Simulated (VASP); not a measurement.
Here is a VASP 6.6.1 calculation.

Contents of INCAR:

```
PREC = Accurate ; ENCUT = 600
EDIFF = 1E-6 ; ISMEAR = -1
SIGMA = 0.01 ; LREAL = False
LASPH = True ; NELM = 120
ALGO = Normal ; ISIF = 2
LWAVE = False ; LCHARG = False
GGA = PE ; NBANDS = 26
GGA_COMPAT = False
```

Contents of KPOINTS:

```
Automatic mesh
0
Gamma
  2 2 1
  0.25 0.25 0.25
```

POSCAR

```
SiC
1.0
    3.0939615148      0.0000000280      0.0000000000
   -1.5469807816      2.6794492562      0.0000000000
    0.0000000000      0.0000000000     10.1287833600
Si C
4 4
Direct
    0.6691120062      0.3314694782      0.9375825938
    0.3314694782      0.6691120062      0.4375825938
    0.0019461712      0.9972942848      0.6875852558
    0.9972942848      0.0019461712      0.1875852558
    0.6703048487      0.3291224066      0.7501249659
    0.3291224066      0.6703048487      0.2501249659
    0.0011002125      0.9996505918      0.0007061845
    0.9996505918      0.0011002125      0.5007061845
```

Potentials or basis: VASP PAW PBE potentials, release 64 (Si, C).

Launch:

```sh
$ cat potpaw_PBE.64/Si/POTCAR potpaw_PBE.64/C/POTCAR > POTCAR
$ mpirun -np 1 vasp_std > vasp.out
```

(1) What does it give for the largest force?

(2) Predict the pressure.

Results:

(1) 0.174 eV/Å.

(2) -1.4 GPa.

Caveat: the k points lie up to 0.59 Å⁻¹ apart.

Time and hardware: the PBE single point behind this (8 atoms in its input) took 35 s of wall time on one MPI rank of Intel Xeon (Emerald Rapids). The host was shared with other jobs.
